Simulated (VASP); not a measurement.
Write the native input for VASP 6.6.1 that does the following.

| Quantity | Value |
| --- | --- |
| Task | single point |
| Functional | LDA |
| Potentials or basis | VASP PAW LDA potentials, release 64 (Rb_sv, Pd, Cl) |
| Cutoff | 500 eV |
| k mesh | 5 × 5 × 5 |
| Occupations | fermi-dirac, width 0.1 eV |
| Spin | no spin polarisation |
| Dipole correction | no |
| Further INCAR settings | ALGO = Normal; EDIFF = 1e-06; NBANDS = 28 |

The structure of RbPdCl3 lies in POSCAR:

```
RbPdCl3
1.0
    4.8466688025      0.0000000000      0.0000000000
    0.0000000000      4.8466688025      0.0000000000
    0.0000000000      0.0000000000      4.8466688025
Rb Pd Cl
1 1 3
Direct
    0.0000000000      0.0000000000      0.0000000000
    0.5000000000      0.5000000000      0.5000000000
    0.0000000000      0.5000000000      0.5000000000
    0.5000000000      0.0000000000      0.5000000000
    0.5000000000      0.5000000000      0.0000000000
```

One way to write it, as run:

INCAR

```
ALGO = Normal
EDIFF = 1E-6
ENCUT = 500
GGA_COMPAT = False
ISIF = 2
ISMEAR = -1
LASPH = True
LCHARG = False
LREAL = False
LWAVE = False
NBANDS = 28
NELM = 120
PREC = Accurate
SIGMA = 0.1
```

KPOINTS

```
k-points
0
Gamma
  5 5 5
```

Potentials or basis: VASP PAW LDA potentials, release 64 (Rb_sv, Pd, Cl).

The run is started by

```sh
$ cat potpaw_LDA.64/Rb_sv/POTCAR potpaw_LDA.64/Pd/POTCAR potpaw_LDA.64/Cl/POTCAR > POTCAR
$ mpirun -np 1 vasp_std > vasp.out
```

Results of the run:

The pressure is -0.9 GPa and the band gap on the k mesh is zero (bands 20 and 21 overlap by 3.66 eV).

Wall time 30 s on 1 thread of Intel(R) Xeon(R) Processor (Emerald Rapids) (shared host), peak memory 0.18 GiB.
